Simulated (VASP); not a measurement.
# Mg2TiCrC6N6 (Fm-3m) in VASP: notebook

Runs on Mg2TiCrC6N6. Level: PBE. Tasks: single point.

Everything below comes from runs of VASP 6.6.1. Logs are shortened: lines on timing, memory, paths and dates and some standing lists are left out, and cuts for length are marked.

### 1 The cell of the first run

The structure is cubic, space group Fm-3m (No. 225). Conventional cell: a = 10.276 Å, b = 10.276 Å, c = 10.276 Å, α = 90.00°, β = 90.00°, γ = 90.00°. Within 4.8 Å of Mg (site symmetry -43m) lie 12 N at 3.67 Å and 12 C at 3.69 Å and 4 Ti at 4.45 Å and 4 Cr at 4.45 Å. Within 2.6 Å of Ti (site symmetry m-3m) lie 6 C at 1.94 Å. Within 2.7 Å of Cr (site symmetry m-3m) lie 6 N at 2.03 Å. Within 1.6 Å of C (site symmetry 4mm) lie 1 N at 1.17 Å. N (site symmetry 4mm) has 1 C at 1.17 Å within 1.6 Å.

### 2 Single point, PBE, collinear spin, ferromagnetic start

INCAR

```
PREC = Accurate
ENCUT = 520
EDIFF = 1E-7
ISMEAR = 0
SIGMA = 0.1
LREAL = Auto
LASPH = T
NELM = 150
ALGO = Normal
ISIF = 2
LWAVE = F
LCHARG = F
ISPIN = 2
MAGMOM = 0 0 1 3 0 0 0 0 0 0 0 0 0 0 0 0
LORBIT = 11
LMAXMIX = 4
GGA = PE
NBANDS = 59
```

KPOINTS

```
regular mesh
0
Gamma
  4 4 4
```

POSCAR

```
Mg2TiCrC6N6
1.0
    0.0000000000      5.1380000000      5.1380000000
    5.1380000000      0.0000000000      5.1380000000
    5.1380000000      5.1380000000      0.0000000000
Mg Ti Cr C N
2 1 1 6 6
Direct
    0.2500000000      0.2500000000      0.2500000000
    0.7500000000      0.7500000000      0.7500000000
    0.0000000000      0.0000000000      0.0000000000
    0.5000000000      0.5000000000      0.5000000000
    0.8114052200      0.1885947800      0.1885947800
    0.1885947800      0.8114052200      0.1885947800
    0.1885947800      0.1885947800      0.8114052200
    0.1885947800      0.8114052200      0.8114052200
    0.8114052200      0.1885947800      0.8114052200
    0.8114052200      0.8114052200      0.1885947800
    0.6975476800      0.3024523200      0.3024523200
    0.3024523200      0.6975476800      0.3024523200
    0.3024523200      0.3024523200      0.6975476800
    0.3024523200      0.6975476800      0.6975476800
    0.6975476800      0.3024523200      0.6975476800
    0.6975476800      0.6975476800      0.3024523200
```

Potentials or basis: VASP PAW PBE potentials, release 64 (Mg, Ti_sv, Cr_pv, C, N).

Command:

```console
$ cat potpaw_PBE.64/Mg/POTCAR potpaw_PBE.64/Ti_sv/POTCAR potpaw_PBE.64/Cr_pv/POTCAR potpaw_PBE.64/C/POTCAR potpaw_PBE.64/N/POTCAR > POTCAR
$ mpirun -np 1 vasp_std > vasp.out
```

OUTCAR:

```text
PREC = Accurate
   ENCUT = 520
   EDIFF = 1E-7
   ISMEAR = 0
   LREAL = Auto
   LASPH = T
   NELM = 150
   ISIF = 2
   ISPIN = 2
   LORBIT = 11
   GGA = PE

 ion  position               nearest neighbor table
   1  0.250  0.250  0.250-
   2  0.750  0.750  0.750-
   3  0.000  0.000  0.000-   5 1.94   6 1.94   7 1.94   8 1.94   9 1.94  10 1.94
   4  0.500  0.500  0.500-  11 2.03  12 2.03  13 2.03  14 2.03  15 2.03  16 2.03
   5  0.811  0.189  0.189-  11 1.17   3 1.94
   6  0.189  0.811  0.189-  12 1.17   3 1.94
   7  0.189  0.189  0.811-  13 1.17   3 1.94
   8  0.189  0.811  0.811-  14 1.17   3 1.94
   9  0.811  0.189  0.811-  15 1.17   3 1.94
  10  0.811  0.811  0.189-  16 1.17   3 1.94
  11  0.698  0.302  0.302-   5 1.17   4 2.03
  12  0.302  0.698  0.302-   6 1.17   4 2.03
  13  0.302  0.302  0.698-   7 1.17   4 2.03
  14  0.302  0.698  0.698-   8 1.17   4 2.03
  15  0.698  0.302  0.698-   9 1.17   4 2.03
  16  0.698  0.698  0.302-  10 1.17   4 2.03

  LATTYP: Found a face centered cubic cell.
 ALAT       =    10.2760000000

  Lattice vectors:

 A1 = (   0.0000000000,   5.1380000000,   5.1380000000)
 A2 = (   5.1380000000,   0.0000000000,   5.1380000000)
 A3 = (   5.1380000000,   5.1380000000,   0.0000000000)

Analysis of symmetry for initial positions (statically):
=====================================================================
 Subroutine PRICEL returns:
 Original cell was already a primitive cell.

 Routine SETGRP: Setting up the symmetry group for a
 face centered cubic supercell.

 Subroutine GETGRP returns: Found 48 space group operations
 (whereof 48 operations were pure point group operations)
 out of a pool of 48 trial point group operations.

The static configuration has the point symmetry O_h .

Analysis of symmetry for dynamics (positions and initial velocities):
=====================================================================
 Subroutine PRICEL returns:
 Original cell was already a primitive cell.

 Routine SETGRP: Setting up the symmetry group for a
 face centered cubic supercell.

 Subroutine GETGRP returns: Found 48 space group operations
 (whereof 48 operations were pure point group operations)
 out of a pool of 48 trial point group operations.

The dynamic configuration has the point symmetry O_h .

Analysis of structural, dynamic, and magnetic symmetry:
=====================================================================
 Subroutine PRICEL returns:
 Original cell was already a primitive cell.

 Routine SETGRP: Setting up the symmetry group for a
 face centered cubic supercell.

 Subroutine GETGRP returns: Found 48 space group operations
 (whereof 48 operations were pure point group operations)
 out of a pool of 48 trial point group operations.

The overall configuration has the point symmetry O_h .

 Subroutine INISYM returns: Found 48 space group operations
 (whereof 48 operations are pure point group operations),
 and found     1 'primitive' translations

----------------------------------------------------------------------------------------

                                     Primitive cell

  volume of cell :     271.2766

  direct lattice vectors                    reciprocal lattice vectors
     0.000000000  5.138000000  5.138000000    -0.097314130  0.097314130  0.097314130
     5.138000000  0.000000000  5.138000000     0.097314130 -0.097314130  0.097314130
     5.138000000  5.138000000  0.000000000     0.097314130  0.097314130 -0.097314130

  length of vectors
     7.266229283  7.266229283  7.266229283     0.168553017  0.168553017  0.168553017

  position of ions in fractional coordinates (direct lattice)
     0.250000000  0.250000000  0.250000000
     0.750000000  0.750000000  0.750000000
     0.000000000  0.000000000  0.000000000
     0.500000000  0.500000000  0.500000000
     0.811405220  0.188594780  0.188594780
     0.188594780  0.811405220  0.188594780
[... 8 lines left out ...]
     0.697547680  0.302452320  0.697547680
     0.697547680  0.697547680  0.302452320

  ion indices of the primitive-cell ions
   primitive index   ion index
                 1           1
                 2           2
                 3           3
                 4           4
                 5           5
                 6           6
[... 8 lines left out ...]
                15          15
                16          16

----------------------------------------------------------------------------------------

 KPOINTS: regular mesh

Automatic generation of k-mesh.
 Grid dimensions read from file:
 generate k-points for:    4    4    4

 Generating k-lattice:

  Cartesian coordinates                     Fractional coordinates (reciprocal lattice)
    -0.024328533  0.024328533  0.024328533     0.250000000  0.000000000  0.000000000
     0.024328533 -0.024328533  0.024328533     0.000000000  0.250000000  0.000000000
     0.024328533  0.024328533 -0.024328533     0.000000000  0.000000000  0.250000000

  Length of vectors
     0.042138254  0.042138254  0.042138254

  Shift w.r.t. Gamma in fractional coordinates (k-lattice)
     0.000000000  0.000000000  0.000000000

 Subroutine IBZKPT returns following result:
 ===========================================

 Found      8 irreducible k-points:

 Following reciprocal coordinates:
            Coordinates               Weight
  0.000000  0.000000  0.000000      1.000000
  0.250000  0.000000  0.000000      8.000000
  0.500000  0.000000  0.000000      4.000000
  0.250000  0.250000  0.000000      6.000000
  0.500000  0.250000  0.000000     24.000000
 -0.250000  0.250000  0.000000     12.000000
  0.500000  0.500000  0.000000      3.000000
 -0.250000  0.500000  0.250000      6.000000
   k-points           NKPTS =      8   k-points in BZ     NKDIM =      8   number of bands    NBANDS=     59
   number of dos      NEDOS =    301   number of ions     NIONS =     16
   total plane-waves  NPLWV = 157464
   dimension x,y,z NGX =    54 NGY =   54 NGZ =   54
   dimension x,y,z NGXF=   108 NGYF=  108 NGZF=  108
   ions per type =               2   1   1   6   6
   NGX,Y,Z   is equivalent  to a cutoff of  12.35, 12.35, 12.35 a.u.
   NGXF,Y,Z  is equivalent  to a cutoff of  24.71, 24.71, 24.71 a.u.
 SYSTEM =  unknown system
   PREC   = accura    normal or accurate (medium, high low for compatibility)
   ISTART =      0    job   : 0-new  1-cont  2-samecut
   ICHARG =      2    charge: 1-file 2-atom 10-const
   ISPIN  =      2    spin polarized calculation?
   LNONCOLLINEAR =      F non collinear calculations
   LSORBIT =      F    spin-orbit coupling
   LASPH  =      T    aspherical Exc in radial PAW
   ENCUT  =  520.0 eV  38.22 Ry    6.18 a.u.  13.51 13.51 13.51*2*pi/ulx,y,z
   NELM   =    150;   NELMIN=  2; NELMDL= -5     # of ELM steps
   EDIFF  = 0.1E-06   stopping-criterion for ELM
   LREAL  =      T    real-space projection
   EDIFFG = 0.1E-05   stopping-criterion for IOM
   NSW    =      0    number of steps for IOM
   IBRION =     -1    ionic relax: 0-MD 1-quasi-New 2-CG
   NFREE  =      0    steps in history (QN), initial steepest desc. (CG)
   ISIF   =      2    stress and relaxation
   ISYM   =      2    0-nonsym 1-usesym 2-fastsym
   POTIM  = 0.5000    time-step for ionic-motion
   TEBEG  =    0.0;   TEEND  =   0.0 temperature during run
   PSTRESS=    0.0 pullay stress
   NELECT =      82.0000    total number of electrons
   NUPDOWN=      -1.0000    fix difference up-down
   EMIN   =  10.00;   EMAX   =-10.00  energy-range for DOS
   EFERMI =   0.00;   METHOD = LEGACY
   ISMEAR =     0;   SIGMA  =   0.10  broadening in eV -4-tet -1-fermi 0-gaus
   EFERMI_NEDOS =   21; number of points for ismear=-14 and -15
   IALGO  =     38    algorithm
   IMIX   =      4    mixing-type and parameters
     AMIX     =   0.40;   BMIX     =  1.00
     AMIX_MAG =   1.60;   BMIX_MAG =  1.00
  volume/ion in A,a.u.               =      16.95       114.42
  Fermi-wavevector in a.u.,A,eV,Ry     =   1.098690  2.076224 16.423874  1.207121
  Thomas-Fermi vector in A             =   2.235072
   LORBIT       =     11    0 simple, 1 ext, 2 COOP (PROOUT), +10 PAW based schemes
   GGA     = PE    functional components
   LHFCALC =     F    Hartree Fock is set to
   AEXX    =    0.0000 exact exchange contribution
   IVDW    =     0    specifies the selected vdW correction
   LEPSILON=     F    determine dielectric tensor
   LRPA    =     F    only Hartree local field effects (RPA)
 spin polarized calculation
 Gauss-broadening in eV      SIGMA  =   0.10
  energy-cutoff  :      520.00
  volume of cell :      271.28
 maximum number of plane-waves:      7391
   NGX = 27   NGY = 27   NGZ = 27

 number of electron      82.0000016 magnetization       0.2907642

 number of electron      82.0000014 magnetization      -1.6092319

 Free energy of the ion-electron system (eV)
  ---------------------------------------------------
  ext. energy  EPLUGINS =         0.00000000
  ---------------------------------------------------
  free energy    TOTEN  =      -118.18012298 eV

  energy without entropy =     -118.12212121  energy(sigma->0) =     -118.15112209

 E-fermi :   1.7764     XC(G=0):  -8.2462

 val. band max:        1.7479789135   @ k =   0.0000   0.0000   0.0000
 cond. band min:       1.8021378156   @ k =  -0.2500   0.2500   0.0000
 fundamental gap:      0.0541589021
 Fermi energy:         1.7763506915

 spin component 1

 k-point     1 :       0.0000    0.0000    0.0000
  band No.  band energies     occupation
      1     -54.3942      1.00000
      2     -41.5630      1.00000
      3     -41.5630      1.00000
      4     -41.5630      1.00000
      5     -30.8188      1.00000
      6     -30.8188      1.00000
[... 45 lines left out ...]
     52       5.8581      0.00000
     53       5.8581      0.00000
[... 390 lines left out ...]
     52       5.6104      0.00000
     53       5.7681      0.00000
 Fermi energy:         1.7763506915

 spin component 2

 k-point     1 :       0.0000    0.0000    0.0000
  band No.  band energies     occupation
      1     -54.4579      1.00000
      2     -41.5630      1.00000
      3     -41.5630      1.00000
      4     -41.5630      1.00000
      5     -30.8834      1.00000
      6     -30.8834      1.00000
[... 45 lines left out ...]
     52       5.1695      0.00000
     53       5.1695      0.00000
[... 390 lines left out ...]
     52       5.4760      0.00000
     53       5.5261      0.00000
 [bands above 53 left out]

------------------------ aborting loop because EDIFF is reached ----------------------------------------

  FORCE on cell =-STRESS in cart. coord.  units (eV):
  Direction    XX          YY          ZZ          XY          YZ          ZX
  --------------------------------------------------------------------------------------
  -------------------------------------------------------------------------------------
  Total       14.0110927     14.0110927     14.0110927      0.0000000     -0.0000000      0.0000000
  in kB       82.7504365     82.7504365     82.7504365      0.0000000     -0.0000000      0.0000000
  external PRESSURE =      82.7504365 kB  Pullay stress =       0.0000000 kB

 VOLUME and BASIS-vectors are now :
 -----------------------------------------------------------------------------
  energy-cutoff  :      520.00
  volume of cell :      271.28
      direct lattice vectors                 reciprocal lattice vectors
     0.000000000  5.138000000  5.138000000    -0.097314130  0.097314130  0.097314130
     5.138000000  0.000000000  5.138000000     0.097314130 -0.097314130  0.097314130
     5.138000000  5.138000000  0.000000000     0.097314130  0.097314130 -0.097314130

 POSITION                                       TOTAL-FORCE (eV/Angst)
 -----------------------------------------------------------------------------------
      2.56900      2.56900      2.56900         0.000000      0.000000      0.000000
      7.70700      7.70700      7.70700        -0.000000     -0.000000      0.000000
      0.00000      0.00000      0.00000        -0.000000      0.000000      0.000000
      5.13800      5.13800      5.13800        -0.000000     -0.000000      0.000000
      1.93800      5.13800      5.13800         1.485693      0.000000      0.000000
      5.13800      1.93800      5.13800         0.000000      1.485693      0.000000
[... 8 lines left out ...]
      5.13800      7.16800      5.13800         0.000000     -3.194233      0.000000
      5.13800      5.13800      7.16800         0.000000      0.000000     -3.194233
 -----------------------------------------------------------------------------------
    total drift:                                0.000000      0.000000      0.000000

  FREE ENERGIE OF THE ION-ELECTRON SYSTEM (eV)
  ---------------------------------------------------
  free  energy   TOTEN  =      -118.1801229778 eV

  energy  without entropy=     -118.1221212092  energy(sigma->0) =     -118.15112209

 total charge

# of ion       s       p       d       tot
------------------------------------------
    1        0.280   0.006   0.001   0.288
    2        0.280   0.006   0.001   0.288
    3        2.294   6.487   2.139  10.921
    4        0.279   6.342   4.093  10.714
    5        0.983   1.666   0.000   2.649
    6        0.983   1.666   0.000   2.649
[... 8 lines left out ...]
   15        1.308   2.580   0.000   3.888
   16        1.308   2.580   0.000   3.888
--------------------------------------------------
tot         16.879  38.319   6.235  61.432

 magnetization (x)

# of ion       s       p       d       tot
------------------------------------------
    1       -0.167  -0.001  -0.000  -0.168
    2       -0.167  -0.001  -0.000  -0.168
    3       -0.001  -0.003  -0.067  -0.071
    4        0.000  -0.000   0.002   0.002
    5       -0.001  -0.007   0.000  -0.007
    6       -0.001  -0.007   0.000  -0.007
[... 8 lines left out ...]
   15       -0.001  -0.012   0.000  -0.013
   16       -0.001  -0.012   0.000  -0.013
--------------------------------------------------
tot         -0.345  -0.118  -0.065  -0.528
```

Run time: 8.8 min. Hardware: 1 thread of Intel Xeon 6975P-C (Granite Rapids), shared host; peak memory 0.61 GiB.

Results:

* Free energy: -118.1801 eV
* Pressure: 8.3 GPa
* Largest force: 3.194 eV/Å
* Net moment: -1.61 μB per cell
* Site moments: Mg -0.17; Ti -0.07; Cr +0.00; C -0.01; N -0.01 μB
* Valence electrons inside the program's atomic spheres: Mg 0.29; Ti 10.92; Cr 10.71; C 2.65; N 3.89

Forces in eV/Å, atoms in the order of the input:
```
Mg   0.000  0.000  0.000
Mg   0.000  0.000  0.000
Ti   0.000  0.000  0.000
Cr   0.000  0.000  0.000
C    1.486  0.000  0.000
C    0.000  1.486  0.000
C    0.000  0.000  1.486
C   -1.486  0.000  0.000
C    0.000 -1.486  0.000
C    0.000  0.000 -1.486
N    3.194  0.000  0.000
N    0.000  3.194  0.000
N    0.000  0.000  3.194
N   -3.194  0.000  0.000
N    0.000 -3.194  0.000
N    0.000  0.000 -3.194
```

Levels at points of the mesh, in eV from the Fermi level:
Spin up:
```tsv
k point	band 36	band 37	band 38	band 39	band 40	band 41	band 42	band 43	band 44	band 45
(0.00, 0.00, 0.00)	-3.83	-3.83	-1.25	-1.25	-1.25	-0.65	-0.03	1.10	1.10	1.10
(0.50, 0.00, 0.00)	-3.45	-3.45	-0.30	-0.16	-0.16	-0.05	0.12	0.14	0.14	0.24
(0.50, 0.50, 0.00)	-3.35	-3.10	-1.25	0.03	0.03	0.17	0.32	0.44	0.44	1.14
```
Spin down:
| k point | band 39 | band 40 | band 41 | band 42 | band 43 | band 44 | band 45 | band 46 |
| --- | --- | --- | --- | --- | --- | --- | --- | --- |
| (0.00, 0.00, 0.00) | -1.28 | -1.28 | -1.28 | -0.94 | 1.05 | 1.05 | 1.05 | 2.49 |
| (0.50, 0.00, 0.00) | -0.78 | -0.17 | -0.17 | -0.06 | -0.05 | 0.08 | 0.08 | 2.55 |
| (0.50, 0.50, 0.00) | -0.66 | -0.53 | 0.03 | 0.03 | 0.38 | 0.38 | 1.10 | 2.15 |

Caveat: the cell stands under pressure; a cell with one magnetic atom can't hold antiferromagnetic order, which such compounds often take; forces of over 1 eV/Å act on the atoms, so gaps and moduli don't describe the material at rest. With open d or f shells a metallic result of PBE can be an artefact of self-interaction; +U or a hybrid may open a gap.

### 3 Single point, PBE, collinear spin, ferromagnetic start

This run uses another cell than the first one, of 18.60 Å³/atom.

INCAR

```
SYSTEM = Mg2TiCrC6N6
  ALGO = Normal
  EDIFF = 1E-6
  ENCUT = 520
  GGA = PE
  ISIF = 2
  ISMEAR = 0
  ISPIN = 2
  LASPH = .TRUE.
  LCHARG = .FALSE.
  LMAXMIX = 4
  LORBIT = 11
  LREAL = Auto
  LWAVE = .FALSE.
  MAGMOM = 0 0 1 3 0 0 0 0 0 0 0 0 0 0 0 0
  NBANDS = 59
  NELM = 150
  PREC = Accurate
  SIGMA = 0.1
```

KPOINTS

```
k-points
0
G
  4 4 4
  0 0 0
```

POSCAR

```
Mg2TiCrC6N6
1.0
    0.0000000000      5.2987788374      5.2987788374
    5.2987788374      0.0000000000      5.2987788374
    5.2987788374      5.2987788374      0.0000000000
Mg Ti Cr C N
2 1 1 6 6
Direct
    0.2500000000      0.2500000000      0.2500000000
    0.7500000000      0.7500000000      0.7500000000
    0.0000000000      0.0000000000      0.0000000000
    0.5000000000      0.5000000000      0.5000000000
    0.7955628213      0.2044371787      0.2044371787
    0.2044371787      0.7955628213      0.2044371787
    0.2044371787      0.2044371787      0.7955628213
    0.2044371787      0.7955628213      0.7955628213
    0.7955628213      0.2044371787      0.7955628213
    0.7955628213      0.7955628213      0.2044371787
    0.6844084835      0.3155915165      0.3155915165
    0.3155915165      0.6844084835      0.3155915165
    0.3155915165      0.3155915165      0.6844084835
    0.3155915165      0.6844084835      0.6844084835
    0.6844084835      0.3155915165      0.6844084835
    0.6844084835      0.6844084835      0.3155915165
```

Potentials or basis: VASP PAW PBE potentials, release 64 (Mg, Ti_sv, Cr_pv, C, N).

Command:

```console
$ cat potpaw_PBE.64/Mg/POTCAR potpaw_PBE.64/Ti_sv/POTCAR potpaw_PBE.64/Cr_pv/POTCAR potpaw_PBE.64/C/POTCAR potpaw_PBE.64/N/POTCAR > POTCAR
$ mpirun -np 1 vasp_std > vasp.out
```

It took 8 min on 1 thread of Intel Xeon 6975P-C (Granite Rapids), shared host; peak memory 0.67 GiB.

The run converged. Its results:

| Property | Result |
| --- | --- |
| Free energy | -121.1001 eV |
| Pressure | 0.8 GPa |
| Largest force | 0.348 eV/Å |
| Band gap on the k mesh | zero (filled and empty bands overlap) |
| Net moment | 2.00 μB per cell |
| Site moments | Mg +0.13; Ti -0.82; Cr +2.06; C +0.05; N -0.07 μB |
| Valence electrons inside the program's atomic spheres | Mg 0.31; Ti 10.22; Cr 10.92; C 2.57; N 3.90 |

Forces on the atoms (eV/Å):
```
Mg   0.000  0.000  0.000
Mg   0.000  0.000  0.000
Ti   0.000  0.000  0.000
Cr   0.000  0.000  0.000
C   -0.348  0.000  0.000
C    0.000 -0.348  0.000
C    0.000  0.000 -0.348
C    0.348  0.000  0.000
C    0.000  0.348  0.000
C    0.000  0.000  0.348
N    0.321  0.000  0.000
N    0.000  0.321  0.000
N    0.000  0.000  0.321
N   -0.321  0.000  0.000
N    0.000 -0.321  0.000
N    0.000  0.000 -0.321
```

Levels at points of the mesh, in eV from the Fermi level:
Spin up:
| k point | band 40 | band 41 | band 42 | band 43 | band 44 | band 45 |
| --- | --- | --- | --- | --- | --- | --- |
| (0.00, 0.00, 0.00) | -1.84 | -1.17 | -0.70 | 0.93 | 0.93 | 0.93 |
| (0.50, 0.00, 0.00) | -1.38 | -0.61 | -0.47 | 0.55 | 0.63 | 0.63 |
| (0.50, 0.50, 0.00) | -1.24 | -0.54 | -0.29 | 0.87 | 0.87 | 0.95 |
Spin down:
```csv
k point,band 39,band 40,band 41,band 42,band 43,band 44
"(0.00, 0.00, 0.00)",-0.93,-0.93,-0.55,-0.01,1.31,1.31
"(0.50, 0.00, 0.00)",-0.18,-0.05,-0.05,0.10,0.44,0.44
"(0.50, 0.50, 0.00)",0.08,0.15,0.15,0.32,0.70,0.70
```

Caveat: a cell with one magnetic atom can't hold antiferromagnetic order, which such compounds often take. With open d or f shells a metallic result of PBE can be an artefact of self-interaction; +U or a hybrid may open a gap.

The gap in the log of VASP goes by the Fermi energy; the results here count the filled bands.